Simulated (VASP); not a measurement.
**Mg3Zn2O5: relaxation of cell and atoms with PBE**

Crystal: Mg3Zn2O5.

```
CELL_PARAMETERS angstrom
0.00461 -2.97027 0.00909
3.02135 -0.00461 0.00625
-1.49086 1.45529 10.73333
ATOMIC_POSITIONS crystal
Mg 0.64143 0.63455 0.19586
Mg 0.98871 0.97757 0.00464
Mg 0.44152 0.40648 0.81215
Zn 0.78985 0.82594 0.59968
Zn 0.20879 0.18472 0.40374
O 0.47178 0.47510 0.99608
O 0.90562 0.87340 0.79075
O 0.25779 0.32598 0.60520
O 0.67957 0.71635 0.38583
O 0.11494 0.07991 0.20607
```

* Program: VASP 6.6.1
* Task: relaxation of cell and atoms
* Functional: PBE
* Potentials or basis: VASP PAW PBE potentials, release 64 (Mg, Zn, O)
* Cutoff: 600 eV
* k mesh: 4 × 4 × 4
* Occupations: gaussian, width 0.1 eV
* Spin: no spin polarisation
* Dipole correction: no
* Further INCAR settings: ALGO = Normal; EDIFF = 1e-07; IBRION = 2; EDIFFG = -0.025; NSW = 80; ISIF = 3

```
Relaxed volume                        : 9.83 Å³/atom
Relaxed cell                          : a = 3.031 Å, b = 3.031 Å, c = 10.910 Å, α = 97.98°, β = 98.00°, γ = 89.99°
Space group after relaxing (to 0.1 Å) : I4/mmm (No. 139)
Energy gained by relaxing             : 93.5 meV/atom
Ionic steps                           : 16
Pressure after relaxing               : 0.1 GPa
Largest force after relaxing          : 0.022 eV/Å
Band gap on the k mesh                : 2.04 eV (least direct gap 2.87 eV)
```

Forces on the atoms (eV/Å):
```
Mg   0.010  0.006 -0.006
Mg  -0.003  0.019 -0.006
Mg  -0.006 -0.005 -0.003
Zn   0.001  0.005 -0.008
Zn  -0.011  0.001 -0.003
O    0.008  0.005  0.007
O    0.000 -0.015 -0.005
O    0.000 -0.011  0.019
O   -0.015 -0.004 -0.002
O    0.016  0.000  0.007
```

The path:
| step | energy change (eV) | largest force (eV/Å) | pressure (GPa) | volume (Å³) |
| --- | --- | --- | --- | --- |
| 1 | 0.0000 | 2.6465 | 6.15 | 96.39 |
| 2 | -0.7002 | 0.9549 | -4.34 | 101.64 |
| 3 | -0.7025 | 0.9589 | -3.89 | 101.32 |
| 4 | -0.8527 | 0.4414 | -0.19 | 98.56 |
| 5 | -0.8720 | 0.4500 | 2.02 | 97.16 |
| 6 | -0.9107 | 0.2793 | 0.21 | 98.21 |
| 7 | -0.9120 | 0.2826 | -0.16 | 98.44 |
| 8 | -0.9249 | 0.1309 | -0.34 | 98.54 |
| 9 | -0.9273 | 0.1174 | -0.44 | 98.60 |
| 10 | -0.9305 | 0.0868 | 0.29 | 98.13 |
| 11 | -0.9306 | 0.0820 | 0.44 | 98.05 |
| 12 | -0.9326 | 0.0486 | 0.04 | 98.30 |
| 13 | -0.9329 | 0.0695 | -0.23 | 98.46 |
| 14 | -0.9340 | 0.0555 | -0.01 | 98.32 |
| 15 | -0.9340 | 0.0612 | 0.02 | 98.31 |
| 16 | -0.9345 | 0.0218 | 0.06 | 98.28 |

Final structure:
```xyz
10
Lattice="0.0003 -3.0311 -0.0002 3.0310 -0.0005 0.0001 -1.5153 1.5170 10.6974" Properties=species:S:1:pos:R:3 pbc="T T T"
Mg    1.5119   -1.5187    2.1275
Mg    3.0292   -0.0051    0.0008
Mg    0.0009    0.0033    8.5711
Zn    1.5172   -1.5131    6.4279
Zn    0.0050    0.0005    4.2709
O    -0.0027   -0.0013   10.6967
O     1.5158   -1.5114    8.5959
O     0.0017    0.0047    6.4458
O     1.5202   -1.5145    4.2496
O    -0.0041   -0.0020    2.1008
```

Levels at points of the mesh, in eV from the valence-band top:
```tsv
k point	band 26	band 27	band 28	band 29	band 30	band 31	band 32	band 33	band 34	band 35
(0.00, 0.00, 0.00)	-1.29	-1.29	-0.95	-0.84	-0.83	2.04	4.31	5.38	6.80	8.45
(0.50, 0.00, 0.00)	-1.29	-0.81	-0.60	0.00	0.00	5.98	6.14	6.98	7.45	7.81
(0.00, 0.50, 0.00)	-1.30	-0.81	-0.60	0.00	0.00	5.99	6.13	6.98	7.45	7.81
(0.50, 0.50, 0.00)	-2.21	-2.19	-2.17	-2.17	-2.05	5.17	5.27	9.05	9.09	9.16
(0.00, 0.00, 0.50)	-1.62	-1.22	-1.22	-0.84	-0.84	2.56	3.70	5.45	7.17	8.21
(0.50, 0.00, 0.50)	-1.29	-0.81	-0.60	0.00	0.00	5.99	6.13	6.98	7.45	7.81
(0.00, 0.50, 0.50)	-1.30	-0.81	-0.60	0.00	0.00	5.99	6.13	6.98	7.45	7.81
(0.50, 0.50, 0.50)	-2.21	-2.19	-2.17	-2.16	-2.05	5.17	5.27	9.05	9.09	9.16
```

Wall time 55 min on 1 thread of Intel Xeon 8259CL (shared host), peak memory 0.29 GiB.

Caveat: the k points lie up to 0.52 Å⁻¹ apart in the final cell. A k mesh can miss the band edges.
